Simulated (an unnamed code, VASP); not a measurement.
Two plane-wave programs on NaI

```
Na I
1.0
     4.72986    0.00000    0.00000
     0.00000    4.53647    0.00000
     0.00000    0.00000    8.12334
Na I
2 2
Direct
  0.25000 0.50000 0.28591
  0.75000 0.50000 0.71409
  0.25000 0.00000 0.74265
  0.75000 0.00000 0.25735
```

Alike in both runs: task single point; functional PBE; k mesh 6 × 6 × 4; occupations gaussian, width 0.02 eV; no spin polarisation.

|  | VASP | unnamed code |
| --- | --- | --- |
| version | VASP 6.6.1 | unnamed code |
| potentials or method | VASP PAW PBE potentials, release 64 (Na_pv, I) | scalar-relativistic, plane waves, PAW |
| plane-wave cutoff (eV) | 520 | 420 |
| valence electrons in the cell | 28 | 52 |

```tsv
	VASP	unnamed code	unnamed code less VASP
gap on the k mesh at the Fermi level (eV)	2.56	2.56	+0.001
least direct gap on the mesh (eV)	2.71	2.71	+0.001
pressure (GPa)	-1.1	-1.1	0.00
traceless stress, the component that is largest in VASP (GPa)	1.11	1.12	+0.006
rms of the force components (eV/Å)	0.051	0.051	0.0000
```

Atom by atom the forces differ by 0.000 eV/Å (rms over components). With one functional, cell and mesh, what is left measures potentials, basis and numerics. VASP's potentials hold 28 valence electrons a cell and the unnamed code's 52, so a difference there can come from the potentials and not from the codes.

Neither program's run includes spin-orbit coupling.

Cost of the runs:

- unnamed code: 39 s of wall time on 1 thread (processor not recorded), started by `dft run input.yaml --threads 1 --pin off --max-ram 1331MiB --backend cpu --events-out ev --progress --plain --runs-dir out`.

Each run was timed once on a host shared with other jobs, which can slow it. A run may also have computed things that aren't shown. The unnamed code was a development build.
